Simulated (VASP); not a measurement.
# MnS (Fm-3m) in VASP: a series of runs, part 2 of 2

VASP 6.6.1.

### 3 Single point, BLYP+D3(BJ), collinear spin, ferromagnetic start (15.21 Å³/atom)

This run uses another cell than the first one, of 15.21 Å³/atom.

Contents of INCAR:

```
AGGAC    = 1.0          
AGGAX    = 1.0          
ALDAC    = 0.0          
ALDAX    = 1.0          
ALGO     = Normal         # electronic algorithm
EDIFF    = 1E-6           # SCF threshold, eV
ENCUT    = 500            # plane-wave cutoff, eV
GGA      = B5             # functional
GGA_COMPAT= F            
ISIF     = 2              # what is computed and relaxed
ISMEAR   = 0              # smearing method
ISPIN    = 2              # spin polarisation
IVDW     = 12             # dispersion correction
LASPH    = T              # aspherical terms in the spheres
LCHARG   = T              # write CHGCAR
LELF     = T              # ELF
LMAXMIX  = 4              # l up to which the mixer works
LORBIT   = 11             # projections on sites
LREAL    = F              # projectors in reciprocal space
LVHAR    = T            
LWAVE    = F              # write WAVECAR
MAGMOM   = 4.18 0         # initial moments
NBANDS   = 20             # bands
NELM     = 200            # most SCF steps
PREC     = Accurate       # precision mode
SIGMA    = 0.05           # smearing width, eV
VDW_A1   = 0.4298       
VDW_A2   = 4.2359       
VDW_S6   = 1.0          
VDW_S8   = 2.6996
```

Contents of KPOINTS:

```
k-points
0
Gamma
  8 8 8
```

Contents of POSCAR:

```
MnS
1.0
    0.0000000000      2.4776531589      2.4776531589
    2.4776531589      0.0000000000      2.4776531589
    2.4776531589      2.4776531589      0.0000000000
Mn S
1 1
Direct
    0.0000000000      0.0000000000      0.0000000000
    0.5000000000      0.5000000000      0.5000000000
```

Potentials or basis: VASP PAW PBE potentials, release 64 (Mn_pv, S).

Started as:

```bash
$ cat potpaw_PBE.64/Mn_pv/POTCAR potpaw_PBE.64/S/POTCAR > POTCAR
$ mpirun -np 1 vasp_std > vasp.out
```

OUTCAR:

```text
EDIFF = 1E-6
   ENCUT = 500
   GGA = B5
   ISIF = 2
   ISMEAR = 0
   ISPIN = 2
   IVDW = 12
   LASPH = T
   LORBIT = 11
   LREAL = F
   NELM = 200
   PREC = Accurate
 IVDW          = 12

 ion  position               nearest neighbor table
   1  0.000  0.000  0.000-   2 2.48   2 2.48   2 2.48   2 2.48   2 2.48   2 2.48
   2  0.500  0.500  0.500-   1 2.48   1 2.48   1 2.48   1 2.48   1 2.48   1 2.48

  LATTYP: Found a face centered cubic cell.
 ALAT       =     4.9553063178

  Lattice vectors:

 A1 = (   0.0000000000,   2.4776531589,   2.4776531589)
 A2 = (   2.4776531589,   0.0000000000,   2.4776531589)
 A3 = (   2.4776531589,   2.4776531589,   0.0000000000)

Analysis of symmetry for initial positions (statically):
=====================================================================
 Subroutine PRICEL returns:
 Original cell was already a primitive cell.

 Routine SETGRP: Setting up the symmetry group for a
 face centered cubic supercell.

 Subroutine GETGRP returns: Found 48 space group operations
 (whereof 48 operations were pure point group operations)
 out of a pool of 48 trial point group operations.

The static configuration has the point symmetry O_h .

Analysis of symmetry for dynamics (positions and initial velocities):
=====================================================================
 Subroutine PRICEL returns:
 Original cell was already a primitive cell.

 Routine SETGRP: Setting up the symmetry group for a
 face centered cubic supercell.

 Subroutine GETGRP returns: Found 48 space group operations
 (whereof 48 operations were pure point group operations)
 out of a pool of 48 trial point group operations.

The dynamic configuration has the point symmetry O_h .

Analysis of structural, dynamic, and magnetic symmetry:
=====================================================================
 Subroutine PRICEL returns:
 Original cell was already a primitive cell.

 Routine SETGRP: Setting up the symmetry group for a
 face centered cubic supercell.

 Subroutine GETGRP returns: Found 48 space group operations
 (whereof 48 operations were pure point group operations)
 out of a pool of 48 trial point group operations.

The overall configuration has the point symmetry O_h .

 Subroutine INISYM returns: Found 48 space group operations
 (whereof 48 operations are pure point group operations),
 and found     1 'primitive' translations

----------------------------------------------------------------------------------------

                                     Primitive cell

  volume of cell :      30.4195

  direct lattice vectors                    reciprocal lattice vectors
     0.000000000  2.477653159  2.477653159    -0.201803872  0.201803872  0.201803872
     2.477653159  0.000000000  2.477653159     0.201803872 -0.201803872  0.201803872
     2.477653159  2.477653159  0.000000000     0.201803872  0.201803872 -0.201803872

  length of vectors
     3.503930700  3.503930700  3.503930700     0.349534559  0.349534559  0.349534559

  position of ions in fractional coordinates (direct lattice)
     0.000000000  0.000000000  0.000000000
     0.500000000  0.500000000  0.500000000

  ion indices of the primitive-cell ions
[... 66 lines left out ...]
   PREC   = accura    normal or accurate (medium, high low for compatibility)
   ISTART =      0    job   : 0-new  1-cont  2-samecut
   ICHARG =      2    charge: 1-file 2-atom 10-const
   ISPIN  =      2    spin polarized calculation?
   LNONCOLLINEAR =      F non collinear calculations
   LSORBIT =      F    spin-orbit coupling
   LASPH  =      T    aspherical Exc in radial PAW
   ENCUT  =  500.0 eV  36.75 Ry    6.06 a.u.   6.39  6.39  6.39*2*pi/ulx,y,z
   NELM   =    200;   NELMIN=  2; NELMDL= -5     # of ELM steps
   EDIFF  = 0.1E-05   stopping-criterion for ELM
   LREAL  =      F    real-space projection
   EDIFFG = 0.1E-04   stopping-criterion for IOM
   NSW    =      0    number of steps for IOM
   IBRION =     -1    ionic relax: 0-MD 1-quasi-New 2-CG
   NFREE  =      0    steps in history (QN), initial steepest desc. (CG)
   ISIF   =      2    stress and relaxation
   ISYM   =      2    0-nonsym 1-usesym 2-fastsym
   POTIM  = 0.5000    time-step for ionic-motion
   TEBEG  =    0.0;   TEEND  =   0.0 temperature during run
   PSTRESS=    0.0 pullay stress
   NELECT =      19.0000    total number of electrons
   NUPDOWN=      -1.0000    fix difference up-down
   EMIN   =  10.00;   EMAX   =-10.00  energy-range for DOS
   EFERMI =   0.00;   METHOD = LEGACY
   ISMEAR =     0;   SIGMA  =   0.05  broadening in eV -4-tet -1-fermi 0-gaus
   EFERMI_NEDOS =   21; number of points for ismear=-14 and -15
   IALGO  =     38    algorithm
   IMIX   =      4    mixing-type and parameters
     AMIX     =   0.40;   BMIX     =  1.00
     AMIX_MAG =   1.60;   BMIX_MAG =  1.00
  volume/ion in A,a.u.               =      15.21       102.64
  Fermi-wavevector in a.u.,A,eV,Ry     =   1.399401  2.644484 26.644605  1.958323
  Thomas-Fermi vector in A             =   2.522464
   LORBIT       =     11    0 simple, 1 ext, 2 COOP (PROOUT), +10 PAW based schemes
   GGA     = B5    functional components
   LHFCALC =     F    Hartree Fock is set to
   AEXX    =    0.0000 exact exchange contribution
   IVDW    =    12    specifies the selected vdW correction
   LEPSILON=     F    determine dielectric tensor
   LRPA    =     F    only Hartree local field effects (RPA)
 spin polarized calculation
 Gauss-broadening in eV      SIGMA  =   0.05
  energy-cutoff  :      500.00
  volume of cell :       30.42
 maximum number of plane-waves:       784
 NGX is ok and might be reduce to    28

 number of electron      18.9999987 magnetization       4.0167353

 Free energy of the ion-electron system (eV)
  ---------------------------------------------------
  ext. energy  EPLUGINS =         0.00000000
  ---------------------------------------------------
  free energy    TOTEN  =       -12.37061510 eV

  energy without entropy =      -12.36869756  energy(sigma->0) =      -12.36965633

 E-fermi :   8.8073     XC(G=0): -10.7941

 val. band max:        8.8071924364   @ k =   0.2500   0.2500   0.0000
 cond. band min:       8.8257022647   @ k =   0.3750   0.1250   0.0000
 fundamental gap:      0.0185098284
 Fermi energy:         8.8073446977

 spin component 1

 k-point     1 :       0.0000    0.0000    0.0000
  band No.  band energies     occupation
      1     -41.3635      1.00000
      2     -41.3635      1.00000
      3     -41.3635      1.00000
      4      -6.7947      1.00000
      5       5.5466      1.00000
      6       5.5466      1.00000
[... 541 lines left out ...]
     19      24.8412      0.00000
     20      25.6125      0.00000

 [... further k-points ...]

 spin component 2

 k-point     1 :       0.0000    0.0000    0.0000
  band No.  band energies     occupation
      1     -37.5356      1.00000
      2     -37.5356      1.00000
      3     -37.5356      1.00000
      4      -6.5950      1.00000
      5       6.8679      1.00000
      6       6.8679      1.00000
[... 541 lines left out ...]
     19      25.3779      0.00000
     20      26.1492      0.00000

 [... further k-points ...]

------------------------ aborting loop because EDIFF is reached ----------------------------------------

 Edisp (eV)   -1.46300

 E8    (eV) :    -1.0381

  FORCE on cell =-STRESS in cart. coord.  units (eV):
  Direction    XX          YY          ZZ          XY          YZ          ZX
  --------------------------------------------------------------------------------------
  -------------------------------------------------------------------------------------
  Total       0.38764     0.38764     0.38764     0.00000    -0.00000     0.00000
  in kB      20.41677    20.41677    20.41677     0.00000    -0.00000     0.00000
  external pressure =       20.42 kB  Pullay stress =        0.00 kB

 VOLUME and BASIS-vectors are now :
 -----------------------------------------------------------------------------
  energy-cutoff  :      500.00
  volume of cell :       30.42
      direct lattice vectors                 reciprocal lattice vectors
     0.000000000  2.477653159  2.477653159    -0.201803872  0.201803872  0.201803872
     2.477653159  0.000000000  2.477653159     0.201803872 -0.201803872  0.201803872
     2.477653159  2.477653159  0.000000000     0.201803872  0.201803872 -0.201803872

 POSITION                                       TOTAL-FORCE (eV/Angst)
 -----------------------------------------------------------------------------------
      0.00000      0.00000      0.00000         0.000000      0.000000      0.000000
      2.47765      2.47765      2.47765        -0.000000     -0.000000     -0.000000
 -----------------------------------------------------------------------------------
    total drift:                               -0.000000      0.000000      0.000000

  FREE ENERGIE OF THE ION-ELECTRON SYSTEM (eV)
  ---------------------------------------------------
  free  energy   TOTEN  =       -13.8336145809 eV

  energy  without entropy=      -13.8316970443  energy(sigma->0) =      -13.83265581

 total charge

# of ion       s       p       d       tot
------------------------------------------
    1        0.243   6.208   5.073  11.524
    2        1.341   2.451   0.000   3.792
--------------------------------------------------
tot          1.584   8.659   5.073  15.316

 magnetization (x)

# of ion       s       p       d       tot
------------------------------------------
    1        0.047   0.035   3.631   3.713
    2        0.026   0.048   0.000   0.074
--------------------------------------------------
tot          0.073   0.082   3.631   3.787
```

Wall time 53 s (1 thread of Intel Xeon 8481C, shared host); peak memory 0.19 GiB.

Results:

| Quantity | Value |
| --- | --- |
| Free energy | -13.8336 eV |
| Pressure | 2.0 GPa |
| Net moment | 4.02 μB per cell |
| Site moments | Mn +3.71; S +0.07 μB |
| Valence electrons inside the program's atomic spheres | Mn 11.52; S 3.79 |
| Dispersion energy per atom | -0.732 eV |

Caveat: the PAW data sets were made with another functional, which shifts forces and pressure a little; a cell with one magnetic atom can't hold antiferromagnetic order, which such compounds often take; semilocal functionals often make such compounds metallic where correlation or magnetic order opens a gap, which also shifts bond lengths. With open d or f shells a metallic result of BLYP can be an artefact of self-interaction; +U or a hybrid may open a gap.
